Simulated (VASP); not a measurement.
Crystal: FeO.

```
Fe O
1.0
     0.00000    2.15540    2.15540
     2.15540    0.00000    2.15540
     2.15540    2.15540    0.00000
Fe O
1 1
Cartesian
  0.0000 0.0000 0.0000
  2.1554 2.1554 2.1554
```

Base run:

- Program: VASP 6.6.1
- Functional: PBE
- Potentials or basis: VASP PAW PBE potentials, release 64 (Fe, O)
- Cutoff: 600 eV
- k mesh: 8 × 8 × 8
- Occupations: gaussian, width 0.05 eV
- Spin: collinear spin, ferromagnetic start
- Starting moments: [4.0, 0.0] μB
- Hubbard terms: Fe d U = 5.0 eV, J = 0.5 eV

Its results: pressure -0.7 GPa; site moments Fe +3.84; O +0.20 μB.

Q: The run is repeated on the same cell with these changes: moments at the start from [4.0, 0.0] to [1.0, 0.0]; fixed moment from none to 1 μB. What comes out?

A: Pressure -19.6 GPa; site moments Fe +1.14; O -0.12 μB.

Caveats: a cell with one magnetic atom can't hold antiferromagnetic order, which such compounds often take; the cell stands under tension (at least some runs); the total moment is fixed, so each spin has its own Fermi level and the state may be an excited one (at least some runs).

Time and hardware: of two timed runs behind this (PBE+U single point; inputs of 2 atoms), the shorter took 20 s of wall time and the longer 31 s, on one MPI rank of Intel Xeon 8481C. Launch command: `mpirun -np 1 vasp_std > vasp.out`. The hosts were shared with other jobs, which can slow a run.
